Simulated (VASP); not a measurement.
# RaSe (F-43m) in VASP: further runs

Runs on RaSe. Level: LDA. Tasks: single point.

Everything below comes from runs of VASP 6.6.1. Logs are shortened: lines on timing, memory, paths and dates and some standing lists are left out, and cuts for length are marked.

## 1. The cell of the first run

The structure is cubic, space group F-43m (No. 216). Conventional cell: a = 8.037 Å, b = 8.037 Å, c = 8.037 Å, α = 90.00°, β = 90.00°, γ = 90.00°. Ra (site symmetry -43m) has 4 Se at 3.48 Å within 4.6 Å. Se (site symmetry -43m) has 4 Ra at 3.48 Å within 4.6 Å.

## 2. Single point, LDA

The input, INCAR:

```
  PREC = Accurate
  ENCUT = 520
  EDIFF = 1E-7
  ISMEAR = 0
  SIGMA = 0.05
  LREAL = False
  LASPH = True
  NELM = 100
  ALGO = Normal
  ISIF = 2
  LWAVE = False
  LCHARG = True
  LELF = True
  LVHAR = True
  NBANDS = 15
```

The input, KPOINTS:

```
Automatic mesh
0
Gamma
  4 4 4
```

The input, POSCAR:

```
RaSe
1.0
    0.0000000000      4.0187242142      4.0187242142
    4.0187242142      0.0000000000      4.0187242142
    4.0187242142      4.0187242142      0.0000000000
Ra Se
1 1
Direct
    0.0000000000      0.0000000000      0.0000000000
    0.2500000000      0.2500000000      0.2500000000
```

Potentials or basis: VASP PAW LDA potentials, release 64 (Ra_sv, Se).

The run is started by

```
$ cat potpaw_LDA.64/Ra_sv/POTCAR potpaw_LDA.64/Se/POTCAR > POTCAR
$ mpirun -np 1 vasp_std > vasp.out
```

OUTCAR:

```text
PREC = Accurate
   ENCUT = 520
   EDIFF = 1E-7
   ISMEAR = 0
   LREAL = False
   LASPH = True
   NELM = 100
   ISIF = 2

 ion  position               nearest neighbor table
   1  0.000  0.000  0.000-
   2  0.250  0.250  0.250-

  LATTYP: Found a face centered cubic cell.
 ALAT       =     8.0374484284

  Lattice vectors:

 A1 = (   0.0000000000,   4.0187242142,   4.0187242142)
 A2 = (   4.0187242142,   0.0000000000,   4.0187242142)
 A3 = (   4.0187242142,   4.0187242142,   0.0000000000)

Analysis of symmetry for initial positions (statically):
=====================================================================
 Subroutine PRICEL returns:
 Original cell was already a primitive cell.

 Routine SETGRP: Setting up the symmetry group for a
 face centered cubic supercell.

 Subroutine GETGRP returns: Found 24 space group operations
 (whereof 24 operations were pure point group operations)
 out of a pool of 48 trial point group operations.

The static configuration has the point symmetry T_d .

Analysis of symmetry for dynamics (positions and initial velocities):
=====================================================================
 Subroutine PRICEL returns:
 Original cell was already a primitive cell.

 Routine SETGRP: Setting up the symmetry group for a
 face centered cubic supercell.

 Subroutine GETGRP returns: Found 24 space group operations
 (whereof 24 operations were pure point group operations)
 out of a pool of 48 trial point group operations.

The dynamic configuration has the point symmetry T_d .

 Subroutine INISYM returns: Found 24 space group operations
 (whereof 24 operations are pure point group operations),
 and found     1 'primitive' translations

----------------------------------------------------------------------------------------

                                     Primitive cell

  volume of cell :     129.8060

  direct lattice vectors                    reciprocal lattice vectors
     0.000000000  4.018724214  4.018724214    -0.124417595  0.124417595  0.124417595
     4.018724214  0.000000000  4.018724214     0.124417595 -0.124417595  0.124417595
     4.018724214  4.018724214  0.000000000     0.124417595  0.124417595 -0.124417595

  length of vectors
     5.683334287  5.683334287  5.683334287     0.215497595  0.215497595  0.215497595

  position of ions in fractional coordinates (direct lattice)
     0.000000000  0.000000000  0.000000000
     0.250000000  0.250000000  0.250000000

  ion indices of the primitive-cell ions
   primitive index   ion index
                 1           1
                 2           2

----------------------------------------------------------------------------------------

 KPOINTS: Automatic mesh

Automatic generation of k-mesh.
 Grid dimensions read from file:
 generate k-points for:    4    4    4

 Generating k-lattice:

  Cartesian coordinates                     Fractional coordinates (reciprocal lattice)
    -0.031104399  0.031104399  0.031104399     0.250000000  0.000000000  0.000000000
     0.031104399 -0.031104399  0.031104399     0.000000000  0.250000000  0.000000000
     0.031104399  0.031104399 -0.031104399     0.000000000  0.000000000  0.250000000

  Length of vectors
     0.053874399  0.053874399  0.053874399

  Shift w.r.t. Gamma in fractional coordinates (k-lattice)
     0.000000000  0.000000000  0.000000000

 Subroutine IBZKPT returns following result:
 ===========================================

 Found      8 irreducible k-points:

 Following reciprocal coordinates:
            Coordinates               Weight
  0.000000  0.000000  0.000000      1.000000
  0.250000  0.000000  0.000000      8.000000
  0.500000  0.000000  0.000000      4.000000
  0.250000  0.250000  0.000000      6.000000
  0.500000  0.250000  0.000000     24.000000
 -0.250000  0.250000  0.000000     12.000000
  0.500000  0.500000  0.000000      3.000000
 -0.250000  0.500000  0.250000      6.000000
   k-points           NKPTS =      8   k-points in BZ     NKDIM =      8   number of bands    NBANDS=     15
   number of dos      NEDOS =    301   number of ions     NIONS =      2
   total plane-waves  NPLWV =  74088
   dimension x,y,z NGX =    42 NGY =   42 NGZ =   42
   dimension x,y,z NGXF=    84 NGYF=   84 NGZF=   84
   ions per type =               1   1
   NGX,Y,Z   is equivalent  to a cutoff of  12.29, 12.29, 12.29 a.u.
   NGXF,Y,Z  is equivalent  to a cutoff of  24.57, 24.57, 24.57 a.u.
 SYSTEM =  unknown system
   PREC   = accura    normal or accurate (medium, high low for compatibility)
   ISTART =      0    job   : 0-new  1-cont  2-samecut
   ICHARG =      2    charge: 1-file 2-atom 10-const
   ISPIN  =      1    spin polarized calculation?
   LNONCOLLINEAR =      F non collinear calculations
   LSORBIT =      F    spin-orbit coupling
   LASPH  =      T    aspherical Exc in radial PAW
   ENCUT  =  520.0 eV  38.22 Ry    6.18 a.u.  10.57 10.57 10.57*2*pi/ulx,y,z
   NELM   =    100;   NELMIN=  2; NELMDL= -5     # of ELM steps
   EDIFF  = 0.1E-06   stopping-criterion for ELM
   LREAL  =      F    real-space projection
   EDIFFG = 0.1E-05   stopping-criterion for IOM
   NSW    =      0    number of steps for IOM
   IBRION =     -1    ionic relax: 0-MD 1-quasi-New 2-CG
   NFREE  =      0    steps in history (QN), initial steepest desc. (CG)
   ISIF   =      2    stress and relaxation
   ISYM   =      2    0-nonsym 1-usesym 2-fastsym
   POTIM  = 0.5000    time-step for ionic-motion
   TEBEG  =    0.0;   TEEND  =   0.0 temperature during run
   PSTRESS=    0.0 pullay stress
   NELECT =      16.0000    total number of electrons
   NUPDOWN=      -1.0000    fix difference up-down
   EMIN   =  10.00;   EMAX   =-10.00  energy-range for DOS
[... 5 lines left out ...]
     AMIX     =   0.40;   BMIX     =  1.00
     AMIX_MAG =   1.60;   BMIX_MAG =  1.00
  volume/ion in A,a.u.               =      64.90       437.99
  Fermi-wavevector in a.u.,A,eV,Ry     =   0.814735  1.539627  9.031464  0.663794
  Thomas-Fermi vector in A             =   1.924696
   LORBIT       =      0    0 simple, 1 ext, 2 COOP (PROOUT), +10 PAW based schemes
   GGA     = CA    functional components
   LHFCALC =     F    Hartree Fock is set to
   AEXX    =    0.0000 exact exchange contribution
   IVDW    =     0    specifies the selected vdW correction
   LEPSILON=     F    determine dielectric tensor
   LRPA    =     F    only Hartree local field effects (RPA)
 non-spin polarized calculation
 Gauss-broadening in eV      SIGMA  =   0.05
  energy-cutoff  :      520.00
  volume of cell :      129.81
 maximum number of plane-waves:      3512
   NGX = 21   NGY = 21   NGZ = 21

 number of electron      15.9999998 magnetization

 Free energy of the ion-electron system (eV)
  ---------------------------------------------------
  ext. energy  EPLUGINS =         0.00000000
  ---------------------------------------------------
  free energy    TOTEN  =        -8.57866474 eV

  energy without entropy =       -8.57866474  energy(sigma->0) =       -8.57866474

 E-fermi :  -0.5164     XC(G=0):  -6.6937

 val. band max:       -0.7465289379   @ k =  -0.2500   0.5000   0.2500
 cond. band min:       0.7733989152   @ k =   0.0000   0.0000   0.0000
 fundamental gap:      1.5199278531
 Fermi energy:        -0.5164389486

 k-point     1 :       0.0000    0.0000    0.0000
  band No.  band energies     occupation
      1     -29.7401      2.00000
      2     -11.4368      2.00000
      3     -11.4368      2.00000
      4     -11.4368      2.00000
      5     -10.9124      2.00000
      6      -1.1124      2.00000
      7      -1.1124      2.00000
      8      -1.1124      2.00000
      9       0.7734      0.00000
     10       3.7952      0.00000
     11       3.7952      0.00000
     12       5.0158      0.00000
     13       5.0158      0.00000
     14       5.0158      0.00000
     15       7.0752      0.00000

 k-point     2 :       0.2500    0.0000    0.0000
  band No.  band energies     occupation
      1     -29.7394      2.00000
      2     -11.6883      2.00000
      3     -11.4447      2.00000
      4     -11.4447      2.00000
      5     -10.6441      2.00000
      6      -1.3375      2.00000
      7      -1.0339      2.00000
      8      -1.0339      2.00000
      9       1.7954      0.00000
     10       3.5739      0.00000
     11       3.5739      0.00000
     12       4.4019      0.00000
     13       5.3012      0.00000
     14       5.4103      0.00000
     15       5.4103      0.00000

 k-point     3 :       0.5000    0.0000    0.0000
  band No.  band energies     occupation
      1     -29.7387      2.00000
      2     -11.8464      2.00000
      3     -11.4526      2.00000
      4     -11.4526      2.00000
      5     -10.4716      2.00000
      6      -1.3625      2.00000
      7      -0.9614      2.00000
      8      -0.9614      2.00000
      9       2.8124      0.00000
     10       3.2227      0.00000
     11       3.7995      0.00000
     12       3.7995      0.00000
     13       4.7560      0.00000
     14       4.7560      0.00000
     15       5.7885      0.00000
[... 55 lines left out ...]
 k-point     7 :       0.5000    0.5000    0.0000
  band No.  band energies     occupation
      1     -29.7382      2.00000
      2     -11.9107      2.00000
      3     -11.4755      2.00000
      4     -11.4755      2.00000
      5     -10.3597      2.00000
      6      -1.6194      2.00000
      7      -0.7512      2.00000
      8      -0.7512      2.00000
      9       2.2812      0.00000
     10       3.1081      0.00000
     11       4.7025      0.00000
     12       4.7025      0.00000
     13       4.7511      0.00000
     14       4.9929      0.00000
     15       5.5965      0.00000

 k-point     8 :      -0.2500    0.5000    0.2500
  band No.  band energies     occupation
      1     -29.7382      2.00000
      2     -11.8987      2.00000
      3     -11.4942      2.00000
      4     -11.4759      2.00000
      5     -10.3525      2.00000
      6      -1.3585      2.00000
      7      -1.0660      2.00000
      8      -0.7465      2.00000
      9       2.2910      0.00000
     10       3.0986      0.00000
     11       4.3101      0.00000
     12       4.6043      0.00000
     13       4.9361      0.00000
     14       5.5234      0.00000
     15       5.5752      0.00000

------------------------ aborting loop because EDIFF is reached ----------------------------------------

  FORCE on cell =-STRESS in cart. coord.  units (eV):
  Direction    XX          YY          ZZ          XY          YZ          ZX
  --------------------------------------------------------------------------------------
  -------------------------------------------------------------------------------------
  Total       -3.2106294     -3.2106294     -3.2106294     -0.0000000     -0.0000000     -0.0000000
  in kB      -39.6283651    -39.6283651    -39.6283651     -0.0000000     -0.0000000     -0.0000000
  external PRESSURE =     -39.6283651 kB  Pullay stress =       0.0000000 kB

 VOLUME and BASIS-vectors are now :
 -----------------------------------------------------------------------------
  energy-cutoff  :      520.00
  volume of cell :      129.81
      direct lattice vectors                 reciprocal lattice vectors
     0.000000000  4.018724214  4.018724214    -0.124417595  0.124417595  0.124417595
     4.018724214  0.000000000  4.018724214     0.124417595 -0.124417595  0.124417595
     4.018724214  4.018724214  0.000000000     0.124417595  0.124417595 -0.124417595

 POSITION                                       TOTAL-FORCE (eV/Angst)
 -----------------------------------------------------------------------------------
      0.00000      0.00000      0.00000         0.000000      0.000000      0.000000
      2.00936      2.00936      2.00936        -0.000000     -0.000000     -0.000000
 -----------------------------------------------------------------------------------
    total drift:                               -0.000000     -0.000000     -0.000000

  FREE ENERGIE OF THE ION-ELECTRON SYSTEM (eV)
  ---------------------------------------------------
  free  energy   TOTEN  =        -8.5786647425 eV

  energy  without entropy=       -8.5786647425  energy(sigma->0) =       -8.57866474
```

It took 21 s on 1 thread of Intel Xeon Platinum 8259CL at 2.50GHz (Skylake/Cascade Lake), shared host; peak memory 0.21 GiB.

Results:

- Free energy: -8.5787 eV
- Pressure: -4.0 GPa
- Band gap on the k mesh: 1.52 eV (least direct gap 1.89 eV)

Caveat: the cell stands under tension; spin-orbit coupling is left out, which moves the levels of the heavy elements. A k mesh can miss the band edges.

## 3. Single point, LDA

This run uses another cell than the first one, of 49.35 Å³/atom.

The input, INCAR:

```
SYSTEM = RaSe
PREC = Accurate
ENCUT = 520
EDIFF = 1E-6
ISMEAR = 0
SIGMA = 0.05
LREAL = .FALSE.
LASPH = .TRUE.
NELM = 100
ALGO = Normal
ISIF = 2
LWAVE = .FALSE.
LCHARG = .FALSE.
GGA = CA
NBANDS = 15
```

The input, KPOINTS:

```
Automatic mesh
0
G
  6 6 6
  0 0 0
```

The input, POSCAR:

```
RaSe
1.0
    0.0000000000      3.6680633871      3.6680633871
    3.6680633871      0.0000000000      3.6680633871
    3.6680633871      3.6680633871      0.0000000000
Ra Se
1 1
Direct
    0.0000000000      0.0000000000      0.0000000000
    0.2500000000      0.2500000000      0.2500000000
```

Potentials or basis: VASP PAW LDA potentials, release 64 (Ra_sv, Se).

The run is started by

```
$ cat potpaw_LDA.64/Ra_sv/POTCAR potpaw_LDA.64/Se/POTCAR > POTCAR
$ mpirun -np 1 vasp_std > vasp.out
```

It took 27 s on 1 thread of Intel Xeon Platinum 8259CL at 2.50GHz (Skylake/Cascade Lake), shared host; peak memory 0.21 GiB.

The run converged. Its results:

| Property | Result |
| --- | --- |
| Free energy | -9.0616 eV |
| Pressure | 0.1 GPa |
| Band gap on the k mesh | 1.76 eV (least direct gap 2.53 eV) |

Levels at points of the mesh, in eV from the valence-band top:
```
           k point  band 6  band 7  band 8  band 9  band 10  band 11
(0.00, 0.00, 0.00)   -0.77   -0.77   -0.77    1.76     4.94     4.94
(0.50, 0.00, 0.00)   -0.80   -0.49   -0.49    3.96     4.42     5.00
(0.50, 0.50, 0.00)   -1.38    0.00    0.00    3.08     4.13     6.16
```

Caveat: spin-orbit coupling is left out, which moves the levels of the heavy elements. A k mesh can miss the band edges.
